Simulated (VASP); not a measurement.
# CO2 (Cmce) in VASP: further runs, part 2 of 3

VASP 6.6.1.

## (3) Single point, PBEsol

This run uses another cell than the first one, of 13.54 Å³/atom.

The input, INCAR:

```
PREC = Accurate
ENCUT = 520
EDIFF = 1E-6
ISMEAR = -1
SIGMA = 0.05
LREAL = False
LASPH = True
NELM = 100
ALGO = Normal
ISIF = 2
LWAVE = False
LCHARG = True
GGA = PS
LELF = True
LVHAR = True
NBANDS = 25
```

The input, KPOINTS:

```
regular mesh
0
Gamma
  6 6 4
```

The input, POSCAR:

```
CO2
1.0
    2.6095521177     -2.3635043388      0.0000000000
    2.6095521177      2.3635043388      0.0000000000
    0.0000000000      0.0000000000      6.5871749100
O C
4 2
Direct
    0.3041531258      0.6958468742      0.6076588846
    0.6958468742      0.3041531258      0.3923411154
    0.1958468742      0.8041531258      0.1076588846
    0.8041531258      0.1958468742      0.8923411154
    0.5000000000      0.5000000000      0.5000000000
    0.0000000000      0.0000000000      0.0000000000
```

Potentials or basis: VASP PAW PBE potentials, release 64 (O, C).

Run with:

```console
$ cat potpaw_PBE.64/O/POTCAR potpaw_PBE.64/C/POTCAR > POTCAR
$ mpirun -np 1 vasp_std > vasp.out
```

OUTCAR:

```text
PREC = Accurate
   ENCUT = 520
   EDIFF = 1E-6
   ISMEAR = -1
   LREAL = False
   LASPH = True
   NELM = 100
   ISIF = 2
   GGA = PS

 ion  position               nearest neighbor table
   1  0.304  0.696  0.608-   5 1.17
   2  0.696  0.304  0.392-   5 1.17
   3  0.196  0.804  0.108-   6 1.17
   4  0.804  0.196  0.892-   6 1.17
   5  0.500  0.500  0.500-   1 1.17   2 1.17
   6  0.000  0.000  0.000-   3 1.17   4 1.17

  LATTYP: Found a base centered orthorhombic cell.
 ALAT       =     4.7270086776
 B/A-ratio  =     1.1041029521
 C/A-ratio  =     1.3935186836

  Lattice vectors:

 A1 = (  -2.6095521177,  -2.3635043388,   0.0000000000)
 A2 = (   2.6095521177,  -2.3635043388,   0.0000000000)
 A3 = (   0.0000000000,   0.0000000000,   6.5871749100)

Analysis of symmetry for initial positions (statically):
=====================================================================
 Subroutine PRICEL returns:
 Original cell was already a primitive cell.

 Routine SETGRP: Setting up the symmetry group for a
 base centered orthorhombic supercell.

 Subroutine GETGRP returns: Found  8 space group operations
 (whereof  4 operations were pure point group operations)
 out of a pool of  8 trial point group operations.

The static configuration has the point symmetry C_2h.
 The point group associated with its full space group is D_2h.

Analysis of symmetry for dynamics (positions and initial velocities):
=====================================================================
 Subroutine PRICEL returns:
 Original cell was already a primitive cell.

 Routine SETGRP: Setting up the symmetry group for a
 base centered orthorhombic supercell.

 Subroutine GETGRP returns: Found  8 space group operations
 (whereof  4 operations were pure point group operations)
 out of a pool of  8 trial point group operations.
[... 128 lines left out ...]
   IMIX   =      4    mixing-type and parameters
     AMIX     =   0.40;   BMIX     =  1.00
     AMIX_MAG =   1.60;   BMIX_MAG =  1.00
  volume/ion in A,a.u.               =      13.54        91.39
  Fermi-wavevector in a.u.,A,eV,Ry     =   1.199981  2.267635 19.591763  1.439954
  Thomas-Fermi vector in A             =   2.335829
   LORBIT       =      0    0 simple, 1 ext, 2 COOP (PROOUT), +10 PAW based schemes
   GGA     = PS    functional components
   LHFCALC =     F    Hartree Fock is set to
   AEXX    =    0.0000 exact exchange contribution
   IVDW    =     0    specifies the selected vdW correction
   LEPSILON=     F    determine dielectric tensor
   LRPA    =     F    only Hartree local field effects (RPA)
 non-spin polarized calculation
  energy-cutoff  :      520.00
  volume of cell :       81.26
 maximum number of plane-waves:      2214
 NGX is ok and might be reduce to    28

 number of electron      31.9999998 magnetization

 Free energy of the ion-electron system (eV)
  ---------------------------------------------------
  ext. energy  EPLUGINS =         0.00000000
  ---------------------------------------------------
  free energy    TOTEN  =       -47.56767204 eV

  energy without entropy =      -47.56767204  energy(sigma->0) =      -47.56767204

 E-fermi :  -1.9433     XC(G=0):  -8.4334

 val. band max:       -2.9820223145   @ k =   0.5000   0.5000   0.0000
 cond. band min:       3.5563207350   @ k =   0.0000   0.0000   0.0000
 fundamental gap:      6.5383430496
 Fermi energy:        -1.9433135348

 k-point     1 :       0.0000    0.0000    0.0000
  band No.  band energies     occupation
      1     -23.8427      2.00000
      2     -23.6664      2.00000
      3     -22.6267      2.00000
      4     -22.5400      2.00000
      5      -8.2130      2.00000
      6      -8.1210      2.00000
[... 661 lines left out ...]
     24      10.6165      0.00000
     25      11.0867      0.00000

 [... further k-points ...]

------------------------ aborting loop because EDIFF is reached ----------------------------------------

  FORCE on cell =-STRESS in cart. coord.  units (eV):
  Direction    XX          YY          ZZ          XY          YZ          ZX
  --------------------------------------------------------------------------------------
  -------------------------------------------------------------------------------------
  Total        0.5853414      2.6023220      1.6114358      0.0000000     -0.0000000      0.0000000
  in kB       11.5416602     51.3121310     31.7740090      0.0000000     -0.0000000      0.0000000
  external PRESSURE =      31.5426001 kB  Pullay stress =       0.0000000 kB

 VOLUME and BASIS-vectors are now :
 -----------------------------------------------------------------------------
  energy-cutoff  :      520.00
  volume of cell :       81.26
      direct lattice vectors                 reciprocal lattice vectors
     2.609552118 -2.363504339  0.000000000     0.191603761 -0.211550278  0.000000000
     2.609552118  2.363504339  0.000000000     0.191603761  0.211550278  0.000000000
     0.000000000  0.000000000  6.587174910     0.000000000  0.000000000  0.151810148

 POSITION                                       TOTAL-FORCE (eV/Angst)
 -----------------------------------------------------------------------------------
      2.60955      0.92577      4.00276         0.000000      0.563206      0.427653
      2.60955     -0.92577      2.58442         0.000000     -0.563206     -0.427653
      2.60955      1.43773      0.70917         0.000000     -0.563206      0.427653
      2.60955     -1.43773      5.87801         0.000000      0.563206     -0.427653
      2.60955      0.00000      3.29359         0.000000     -0.000000      0.000000
      0.00000      0.00000      0.00000        -0.000000     -0.000000      0.000000
 -----------------------------------------------------------------------------------
    total drift:                                0.000000     -0.000000      0.000000

  FREE ENERGIE OF THE ION-ELECTRON SYSTEM (eV)
  ---------------------------------------------------
  free  energy   TOTEN  =       -47.5676720379 eV

  energy  without entropy=      -47.5676720379  energy(sigma->0) =      -47.56767204
```

Wall time 97 s (1 thread of AMD EPYC 7R43 (Zen 3), shared host); peak memory 0.16 GiB.

Results:

| Item | Value |
| --- | --- |
| Free energy | -47.5677 eV |
| Pressure | 3.2 GPa |
| Largest force | 0.707 eV/Å |
| Band gap on the k mesh | 6.54 eV (least direct gap 7.15 eV) |

Forces in eV/Å, atoms in the order of the input:
```
O    0.000  0.563  0.428
O    0.000 -0.563 -0.428
O    0.000 -0.563  0.428
O    0.000  0.563 -0.428
C    0.000  0.000  0.000
C    0.000  0.000  0.000
```

Caveat: the cell stands under pressure; this functional lacks dispersion, which holds the molecules together, so the pressure and a relaxed volume are unreliable; the PAW data sets were made with another functional, which shifts forces and pressure a little.

## (4) Single point, PBEsol

This run uses another cell than the first one, of 12.73 Å³/atom.

The input, INCAR:

```
SYSTEM = CO2
  PREC = Accurate
  ENCUT = 520
  EDIFF = 1E-7
  ISMEAR = -1
  SIGMA = 0.05
  LREAL = .False.
  LASPH = .True.
  NELM = 80
  ALGO = Normal
  ISIF = 2
  LWAVE = .False.
  LCHARG = .False.
  GGA = PS
  NBANDS = 25
```

The input, KPOINTS:

```
Automatic mesh
0
Gamma
  7 7 4
  0 0 0
```

The input, POSCAR:

```
CO2
1.0
    2.5304747808     -2.2918829952      0.0000000000
    2.5304747808      2.2918829952      0.0000000000
    0.0000000000      0.0000000000      6.5871749100
O C
4 2
Direct
    0.3004093932      0.6995906068      0.6096867674
    0.6995906068      0.3004093932      0.3903132326
    0.1995906068      0.8004093932      0.1096867674
    0.8004093932      0.1995906068      0.8903132326
    0.5000000000      0.5000000000      0.5000000000
    0.0000000000      0.0000000000      0.0000000000
```

Run with:

```console
$ cat potpaw_PBE.64/O/POTCAR potpaw_PBE.64/C/POTCAR > POTCAR
$ mpirun -np 1 vasp_std > vasp.out
```

It took 1.7 min on 1 thread of AMD EPYC 7R43 (Zen 3), shared host; peak memory 0.18 GiB.

Results (log left out):

| Property | Result |
| --- | --- |
| Free energy | -47.5117 eV |
| Pressure | 4.1 GPa |
| Largest force | 0.710 eV/Å |
| Band gap on the k mesh | 6.63 eV (least direct gap 7.29 eV) |

Forces in eV/Å, atoms in the order of the input:
```
O    0.000  0.558  0.438
O    0.000 -0.558 -0.438
O    0.000 -0.558  0.438
O    0.000  0.558 -0.438
C    0.000  0.000  0.000
C    0.000  0.000  0.000
```

Stress tensor (GPa, compression positive):
```
2.04 0.00 0.00
0.00 6.17 0.00
0.00 0.00 4.10
```

Levels at points of the mesh, in eV from the valence-band top:
```
           k point  band 12  band 13  band 14  band 15  band 16  band 17  band 18  band 19  band 20  band 21
(0.00, 0.00, 0.00)    -3.36    -1.05    -1.02    -0.69    -0.66     6.63     6.93     7.50     7.64     8.71
(0.00, 0.00, 0.50)    -3.42    -0.86    -0.86    -0.83    -0.83     7.28     7.28     7.66     7.66     8.21
```

Caveat: the cell stands under pressure; this functional lacks dispersion, which holds the molecules together, so the pressure and a relaxed volume are unreliable; the PAW data sets were made with another functional, which shifts forces and pressure a little. A k mesh can miss the band edges.

## (5) Single point, PBEsol

This run uses another cell than the first one, of 13.27 Å³/atom.

The input, INCAR:

```
PREC = Accurate
ENCUT = 520
EDIFF = 1E-6
ISMEAR = -1
SIGMA = 0.05
LREAL = F
LASPH = T
NELM = 100
ALGO = Normal
ISIF = 2
LWAVE = F
LCHARG = F
GGA = PS
NBANDS = 25
```

The input, KPOINTS:

```
regular mesh
0
Gamma
  7 7 4
```

The input, POSCAR:

```
CO2
1.0
    2.5831930054     -2.3396305576      0.0000000000
    2.5831930054      2.3396305576      0.0000000000
    0.0000000000      0.0000000000      6.5871749100
O C
4 2
Direct
    0.3028787335      0.6971212665      0.6082861391
    0.6971212665      0.3028787335      0.3917138609
    0.1971212665      0.8028787335      0.1082861391
    0.8028787335      0.1971212665      0.8917138609
    0.5000000000      0.5000000000      0.5000000000
    0.0000000000      0.0000000000      0.0000000000
```

Run with:

```console
$ cat potpaw_PBE.64/O/POTCAR potpaw_PBE.64/C/POTCAR > POTCAR
$ mpirun -np 1 vasp_std > vasp.out
```

Run time: 74 s. Hardware: 1 thread of AMD EPYC 7R43 (Zen 3), shared host; peak memory 0.17 GiB.

The run converged. Its results:

| Item | Value |
| --- | --- |
| Free energy | -47.5517 eV |
| Pressure | 3.4 GPa |
| Largest force | 0.713 eV/Å |
| Band gap on the k mesh | 6.58 eV (least direct gap 7.20 eV) |

Forces on the atoms (eV/Å):
```
O    0.000  0.565  0.434
O    0.000 -0.565 -0.434
O    0.000 -0.565  0.434
O    0.000  0.565 -0.434
C    0.000  0.000  0.000
C    0.000  0.000  0.000
```

Stress tensor (GPa, compression positive):
```
1.41 0.00 0.00
0.00 5.47 0.00
0.00 0.00 3.46
```

Levels at points of the mesh, in eV from the valence-band top:
```
           k point  band 13  band 14  band 15  band 16  band 17  band 18  band 19  band 20
(0.00, 0.00, 0.00)    -1.01    -0.96    -0.64    -0.62     6.58     7.03     7.60     7.72
(0.00, 0.00, 0.50)    -0.82    -0.82    -0.77    -0.77     7.36     7.36     7.65     7.65
```

Caveat: the cell stands under pressure; this functional lacks dispersion, which holds the molecules together, so the pressure and a relaxed volume are unreliable; the PAW data sets were made with another functional, which shifts forces and pressure a little.

[end of part 2 of 3]
